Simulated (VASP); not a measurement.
# Rb3Mg (P4/mmm) in VASP: relaxation of cell and atoms with PBE

Aim: the relaxation of cell and atoms of Rb3Mg with PBE.

Program: VASP 6.6.1. These are calculated values, not measurements. Logs are shortened: lines on timing, memory, paths and dates and some standing lists are left out, and cuts for length are marked.

### 1 The cell of the first run

It takes space group P4/mmm (No. 123, tetragonal). The conventional cell has a = 4.128 Å, b = 4.128 Å, c = 8.365 Å, α = 90.00°, β = 90.00°, γ = 90.00°. Within 4.7 Å of Rb (site symmetry 4mm) lie 4 Mg at 3.58 Å and 10 Rb at 3.60 to 4.23 Å. Within 4.7 Å of Rb (site symmetry 4/mmm) lie 12 Rb at 3.60 to 4.13 Å and 2 Mg at 4.18 Å. Within 4.7 Å of Mg (site symmetry 4/mmm) lie 10 Rb at 3.58 to 4.18 Å and 4 Mg at 4.13 Å.

The cell was generated, and may not be a known phase.

### 2 Relaxation of cell and atoms, PBE

Contents of INCAR:

```
ALGO = Normal
EDIFF = 1E-7
EDIFFG = -0.04
ENCUT = 840
GGA = PE
GGA_COMPAT = F
IBRION = 2
ISIF = 3
ISMEAR = 0
LASPH = T
LCHARG = F
LREAL = F
LWAVE = F
NELM = 120
NELMIN = 4
NSW = 90
PREC = Accurate
SIGMA = 0.1
```

Contents of KPOINTS:

```
k-points
0
Gamma
  4 4 2
```

Contents of POSCAR:

```
Rb3Mg
1.0
    4.1277408800      0.0000000000      0.0000000000
    0.0000000000      4.1277408800      0.0000000000
    0.0000000000      0.0000000000      8.3653103700
Rb Mg
3 1
Direct
    0.0000000000      0.0000000000      0.7474227500
    0.0000000000      0.0000000000      0.2525772500
    0.5000000000      0.5000000000      0.0000000000
    0.5000000000      0.5000000000      0.5000000000
```

Potentials or basis: VASP PAW PBE potentials, release 64 (Rb_sv, Mg_sv).

Command:

```console
> cat potpaw_PBE.64/Rb_sv/POTCAR potpaw_PBE.64/Mg_sv/POTCAR > POTCAR
> mpirun -np 1 vasp_std > vasp.out
```

OUTCAR:

```text
EDIFF = 1E-7
   EDIFFG = -0.04
   ENCUT = 840
   GGA = PE
   IBRION = 2
   ISIF = 3
   ISMEAR = 0
   LASPH = T
   LREAL = F
   NELM = 120
   NELMIN = 4
   NSW = 90
   PREC = Accurate

 ion  position               nearest neighbor table
   1  0.000  0.000  0.747-   4 3.58   4 3.58   4 3.58   4 3.58   3 3.60   3 3.60   3 3.60   3 3.60
                             2 4.14   2 4.23
   2  0.000  0.000  0.253-   4 3.58   4 3.58   4 3.58   4 3.58   3 3.60   3 3.60   3 3.60   3 3.60
                             1 4.14   1 4.23
   3  0.500  0.500  0.000-   1 3.60   2 3.60   1 3.60   2 3.60   1 3.60   2 3.60   1 3.60   2 3.60

   4  0.500  0.500  0.500-   1 3.58   2 3.58   1 3.58   2 3.58   1 3.58   2 3.58   1 3.58   2 3.58

  LATTYP: Found a simple tetragonal cell.
 ALAT       =     4.1277408800
 C/A-ratio  =     2.0266074381

  Lattice vectors:

 A1 = (   4.1277408800,   0.0000000000,   0.0000000000)
 A2 = (   0.0000000000,   4.1277408800,   0.0000000000)
 A3 = (   0.0000000000,   0.0000000000,   8.3653103700)

Analysis of symmetry for initial positions (statically):
=====================================================================
 Subroutine PRICEL returns:
 Original cell was already a primitive cell.

 Routine SETGRP: Setting up the symmetry group for a
 simple tetragonal supercell.

 Subroutine GETGRP returns: Found 16 space group operations
 (whereof 16 operations were pure point group operations)
 out of a pool of 16 trial point group operations.

The static configuration has the point symmetry D_4h.

Analysis of symmetry for dynamics (positions and initial velocities):
=====================================================================
 Subroutine PRICEL returns:
 Original cell was already a primitive cell.

 Routine SETGRP: Setting up the symmetry group for a
 simple tetragonal supercell.

 Subroutine GETGRP returns: Found 16 space group operations
 (whereof 16 operations were pure point group operations)
 out of a pool of 16 trial point group operations.

The dynamic configuration has the point symmetry D_4h.

 Subroutine INISYM returns: Found 16 space group operations
 (whereof 16 operations are pure point group operations),
 and found     1 'primitive' translations

----------------------------------------------------------------------------------------

                                     Primitive cell

  volume of cell :     142.5302

  direct lattice vectors                    reciprocal lattice vectors
     4.127740880  0.000000000  0.000000000     0.242263269  0.000000000  0.000000000
     0.000000000  4.127740880  0.000000000     0.000000000  0.242263269  0.000000000
     0.000000000  0.000000000  8.365310370     0.000000000  0.000000000  0.119541291

  length of vectors
     4.127740880  4.127740880  8.365310370     0.242263269  0.242263269  0.119541291

  position of ions in fractional coordinates (direct lattice)
     0.000000000  0.000000000  0.747422750
     0.000000000  0.000000000  0.252577250
     0.500000000  0.500000000  0.000000000
     0.500000000  0.500000000  0.500000000

  ion indices of the primitive-cell ions
   primitive index   ion index
                 1           1
                 2           2
                 3           3
                 4           4

----------------------------------------------------------------------------------------

 KPOINTS: k-points

Automatic generation of k-mesh.
 Grid dimensions read from file:
 generate k-points for:    4    4    2

 Generating k-lattice:

  Cartesian coordinates                     Fractional coordinates (reciprocal lattice)
     0.060565817  0.000000000  0.000000000     0.250000000  0.000000000  0.000000000
     0.000000000  0.060565817  0.000000000     0.000000000  0.250000000  0.000000000
     0.000000000  0.000000000  0.059770645     0.000000000  0.000000000  0.500000000

  Length of vectors
     0.060565817  0.060565817  0.059770645

  Shift w.r.t. Gamma in fractional coordinates (k-lattice)
     0.000000000  0.000000000  0.000000000

 Subroutine IBZKPT returns following result:
 ===========================================

 Found     12 irreducible k-points:

 Following reciprocal coordinates:
            Coordinates               Weight
  0.000000  0.000000  0.000000      1.000000
  0.250000  0.000000  0.000000      4.000000
  0.500000  0.000000  0.000000      2.000000
  0.250000  0.250000  0.000000      4.000000
  0.500000  0.250000  0.000000      4.000000
  0.500000  0.500000  0.000000      1.000000
  0.000000  0.000000  0.500000      1.000000
  0.250000  0.000000  0.500000      4.000000
  0.500000  0.000000  0.500000      2.000000
  0.250000  0.250000  0.500000      4.000000
  0.500000  0.250000  0.500000      4.000000
  0.500000  0.500000  0.500000      1.000000
   k-points           NKPTS =     12   k-points in BZ     NKDIM =     12   number of bands    NBANDS=     22
   number of dos      NEDOS =    301   number of ions     NIONS =      4
   total plane-waves  NPLWV = 128000
   dimension x,y,z NGX =    40 NGY =   40 NGZ =   80
   dimension x,y,z NGXF=    80 NGYF=   80 NGZF=  160
   ions per type =               3   1
   NGX,Y,Z   is equivalent  to a cutoff of  16.11, 16.11, 15.90 a.u.
   NGXF,Y,Z  is equivalent  to a cutoff of  32.22, 32.22, 31.80 a.u.
 SYSTEM =  unknown system
   PREC   = accura    normal or accurate (medium, high low for compatibility)
   ISTART =      0    job   : 0-new  1-cont  2-samecut
   ICHARG =      2    charge: 1-file 2-atom 10-const
   ISPIN  =      1    spin polarized calculation?
   LNONCOLLINEAR =      F non collinear calculations
   LSORBIT =      F    spin-orbit coupling
   LASPH  =      T    aspherical Exc in radial PAW
   ENCUT  =  840.0 eV  61.74 Ry    7.86 a.u.   9.75  9.75 19.77*2*pi/ulx,y,z
   NELM   =    120;   NELMIN=  4; NELMDL= -5     # of ELM steps
   EDIFF  = 0.1E-06   stopping-criterion for ELM
   LREAL  =      F    real-space projection
   EDIFFG = -.4E-01   stopping-criterion for IOM
   NSW    =     90    number of steps for IOM
   IBRION =      2    ionic relax: 0-MD 1-quasi-New 2-CG
   NFREE  =      1    steps in history (QN), initial steepest desc. (CG)
   ISIF   =      3    stress and relaxation
   ISYM   =      2    0-nonsym 1-usesym 2-fastsym
   POTIM  = 0.5000    time-step for ionic-motion
   TEBEG  =    0.0;   TEEND  =   0.0 temperature during run
   PSTRESS=    0.0 pullay stress
   NELECT =      37.0000    total number of electrons
   NUPDOWN=      -1.0000    fix difference up-down
   EMIN   =  10.00;   EMAX   =-10.00  energy-range for DOS
   EFERMI =   0.00;   METHOD = LEGACY
   ISMEAR =     0;   SIGMA  =   0.10  broadening in eV -4-tet -1-fermi 0-gaus
   EFERMI_NEDOS =   21; number of points for ismear=-14 and -15
   IALGO  =     38    algorithm
   IMIX   =      4    mixing-type and parameters
     AMIX     =   0.40;   BMIX     =  1.00
     AMIX_MAG =   1.60;   BMIX_MAG =  1.00
  volume/ion in A,a.u.               =      35.63       240.46
  Fermi-wavevector in a.u.,A,eV,Ry     =   1.044335  1.973507 14.838994  1.090635
  Thomas-Fermi vector in A             =   2.179083
   LORBIT       =      0    0 simple, 1 ext, 2 COOP (PROOUT), +10 PAW based schemes
   GGA     = PE    functional components
   LHFCALC =     F    Hartree Fock is set to
   AEXX    =    0.0000 exact exchange contribution
   IVDW    =     0    specifies the selected vdW correction
   LEPSILON=     F    determine dielectric tensor
   LRPA    =     F    only Hartree local field effects (RPA)
 conjugate gradient relaxation of ions
 non-spin polarized calculation
 Gauss-broadening in eV      SIGMA  =   0.10
  energy-cutoff  :      840.00
  volume of cell :      142.53
 maximum number of plane-waves:      7920
 NGX is ok and might be reduce to    40

--------------------------------------- Ionic step        1  -------------------------------------------

 number of electron      37.0000005 magnetization

 Free energy of the ion-electron system (eV)
  ---------------------------------------------------
  ext. energy  EPLUGINS =         0.00000000
  ---------------------------------------------------
  free energy    TOTEN  =        -1.50707728 eV

  energy without entropy =       -1.48633560  energy(sigma->0) =       -1.49670644

------------------------ aborting loop because EDIFF is reached ----------------------------------------

  FORCE on cell =-STRESS in cart. coord.  units (eV):
  Direction    XX          YY          ZZ          XY          YZ          ZX
  --------------------------------------------------------------------------------------
  -------------------------------------------------------------------------------------
  Total        7.4666152      7.4666152      7.1618296      0.0000000      0.0000000     -0.0000000
  in kB       83.9319746     83.9319746     80.5058893      0.0000000      0.0000000     -0.0000000
  external PRESSURE =      82.7899461 kB  Pullay stress =       0.0000000 kB
[... 95 lines left out ...]
  FREE ENERGIE OF THE ION-ELECTRON SYSTEM (eV)
  ---------------------------------------------------
  free  energy   TOTEN  =        -3.4447966303 eV

  energy  without entropy=       -3.4335610317  energy(sigma->0) =       -3.43917883

 E-fermi :  -0.1684     XC(G=0):  -5.4877

 val. band max:       -0.2386381787   @ k =   0.5000   0.2500   0.5000
 cond. band min:      -0.0315079704   @ k =   0.5000   0.2500   0.5000
 fundamental gap:      0.2071302083
 Fermi energy:        -0.1684269954

 k-point     1 :       0.0000    0.0000    0.0000
  band No.  band energies     occupation
      1     -77.3354      2.00000
      2     -44.1346      2.00000
      3     -44.1346      2.00000
      4     -44.1234      2.00000
      5     -29.0620      2.00000
      6     -29.0301      2.00000
[... 274 lines left out ...]
      6     -29.0297      2.00000
[... 14 lines left out ...]
     21       0.5246      0.00000
     22       0.9183      0.00000

[... ionic steps 4 to 14 ...]

--------------------------------------- Ionic step       15  -------------------------------------------

 number of electron      36.9999947 magnetization

------------------------ aborting loop because EDIFF is reached ----------------------------------------

  FORCE on cell =-STRESS in cart. coord.  units (eV):
  Direction    XX          YY          ZZ          XY          YZ          ZX
  --------------------------------------------------------------------------------------
  -------------------------------------------------------------------------------------
  Total       -0.3070078     -0.3070078     -0.0902310      0.0000000      0.0000000     -0.0000000
  in kB       -1.8179092     -1.8179092     -0.5342920      0.0000000      0.0000000     -0.0000000
  external PRESSURE =      -1.3900368 kB  Pullay stress =       0.0000000 kB
[... 61 lines left out ...]
  energy  without entropy=       -3.6581469450  energy(sigma->0) =       -3.66784956

--------------------------------------- Ionic step       17  -------------------------------------------

 number of electron      37.0000003 magnetization

 Free energy of the ion-electron system (eV)
  ---------------------------------------------------
  ext. energy  EPLUGINS =         0.00000000
  ---------------------------------------------------
  free energy    TOTEN  =        -3.67969062 eV

  energy without entropy =       -3.66000852  energy(sigma->0) =       -3.66984957

 E-fermi :   0.5012     XC(G=0):  -6.1322

 val. band max:        0.4123840097   @ k =   0.5000   0.0000   0.0000
 cond. band min:       0.5099126483   @ k =   0.5000   0.2500   0.5000
 fundamental gap:      0.0975286386
 Fermi energy:         0.5011766815

 k-point     1 :       0.0000    0.0000    0.0000
  band No.  band energies     occupation
      1     -76.4299      2.00000
      2     -43.2097      2.00000
      3     -43.2097      2.00000
      4     -43.2001      2.00000
      5     -28.4420      2.00000
      6     -28.1130      2.00000
[... 320 lines left out ...]
  FREE ENERGIE OF THE ION-ELECTRON SYSTEM (eV)
  ---------------------------------------------------
  free  energy   TOTEN  =        -3.6796906195 eV

  energy  without entropy=       -3.6600085188  energy(sigma->0) =       -3.66984957

 reached required accuracy - stopping structural energy minimisation
```

Run time: 15 min. Hardware: 1 thread of Intel Xeon Platinum 8375C at 2.90GHz (Ice Lake), shared host; peak memory 0.4 GiB.

Results:

* Free energy: -3.6797 eV
* Relaxed volume: 65.60 Å³/atom
* Relaxed cell: a = 4.854 Å, b = 4.854 Å, c = 11.138 Å, α = 90.00°, β = 90.00°, γ = 90.00°
* Space group after relaxing (to 0.1 Å): P4/mmm (No. 123)
* Energy gained by relaxing: 543.2 meV/atom
* Ionic steps: 17
* Pressure after relaxing: 0.0 GPa
* Largest force after relaxing: 0.005 eV/Å
* Band gap on the k mesh: zero (an odd number of electrons rules out a gap without spin polarisation)

Forces on the atoms (eV/Å):
```
Rb   0.000  0.000  0.005
Rb   0.000  0.000 -0.005
Rb   0.000  0.000  0.000
Mg   0.000  0.000  0.000
```

The path:
```tsv
step	energy change (eV)	largest force (eV/Å)	pressure (GPa)	volume (Å³)
1	0.0000	0.6629	8.28	142.53
2	-1.4084	0.4987	3.05	183.98
3	-1.9377	0.3606	0.85	229.08
4	-1.7637	0.1754	-1.25	340.22
5	-2.0411	0.2838	0.05	262.75
6	-2.0425	0.2766	-0.03	266.88
7	-2.0423	0.2713	-0.09	269.92
8	-2.0522	0.2582	-0.08	269.43
9	-2.0789	0.2184	-0.07	267.96
10	-2.1189	0.1356	-0.03	265.05
11	-2.1353	0.0757	0.14	259.28
12	-2.1406	0.0115	0.06	261.37
13	-2.1569	0.0085	-0.02	265.83
14	-2.1657	0.0038	-0.21	272.74
15	-2.1662	0.0045	-0.14	270.58
16	-2.1705	0.0131	0.08	257.99
17	-2.1726	0.0054	-0.01	262.41
```

Final structure:
```
Rb Mg
1.0
     4.85371    0.00000    0.00000
     0.00000    4.85371    0.00000
     0.00000    0.00000   11.13846
Rb Mg
3 1
Direct
  0.00000 0.00000 0.69675
  0.00000 0.00000 0.30325
  0.50000 0.50000 0.00000
  0.50000 0.50000 0.50000
```

Caveat: the k points lie up to 0.32 Å⁻¹ apart in the final cell, too coarse for converged energies and pressures of a metal; the volume moved by over 15 % at a fixed basis, so the end points are rough.

The gap in the log of VASP goes by the Fermi energy; the results here count the filled bands.